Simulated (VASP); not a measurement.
Set up this calculation in VASP 6.6.1, as the native input.

```yaml
Task: single point
Functional: PBE
Potentials_or_basis: VASP PAW PBE potentials, release 64 (Si, As)
Cutoff: 520 eV
k_mesh: 4 × 4 × 4
Occupations: gaussian, width 0.1 eV
Spin: no spin polarisation
Dipole_correction: no
Further_INCAR_settings: ALGO = Normal; EDIFF = 1e-06; NBANDS = 19
```

The structure of Si3As2 lies in POSCAR:

```
Si3As2
1.0
    3.4748107454      0.0000000000      0.0000000000
    0.0000000000      5.9900868379      0.0000000000
    0.0000000000      0.0000000000      7.7516845159
Si As
3 2
Direct
    0.0000000000      0.2273011691      0.5000000000
    0.0000000000      0.7726988309      0.5000000000
    0.5000000000      0.5000000000      0.5000000000
    0.0000000000      0.0000000000      0.7474830279
    0.0000000000      0.0000000000      0.2525169721
```

The cell was generated, and may not be a known phase.

One way to write it, as run:

INCAR

```
SYSTEM = Si3As2
PREC = Accurate ; ENCUT = 520
EDIFF = 1E-6 ; ISMEAR = 0
SIGMA = 0.1 ; LREAL = .False.
LASPH = .True. ; NELM = 100
ALGO = Normal ; ISIF = 2
LWAVE = .False. ; LCHARG = .True.
GGA = PE ; LELF = .True.
LVHAR = .True. ; NBANDS = 19
```

KPOINTS

```
regular mesh
0
Gamma
  4 4 4
  0 0 0
```

Potentials or basis: VASP PAW PBE potentials, release 64 (Si, As).

Command:

```sh
$ cat potpaw_PBE.64/Si/POTCAR potpaw_PBE.64/As/POTCAR > POTCAR
$ mpirun -np 1 vasp_std > vasp.out
```

Results of the run:

```json
{
  "Pressure": "0.2 GPa",
  "Largest force": "0.056 eV/Å",
  "Band gap on the k mesh": "zero (bands 11 and 12 overlap by 2.79 eV)"
}
```

Caveat: the k points lie up to 0.45 Å⁻¹ apart, too coarse for converged energies and pressures of a metal; this functional lacks dispersion, which binds layers or chains, so the pressure and a relaxed spacing across them are unreliable.

It took 3.2 min on 1 thread of Intel Xeon 8259CL, with other jobs on the host, peak memory 0.28 GiB.
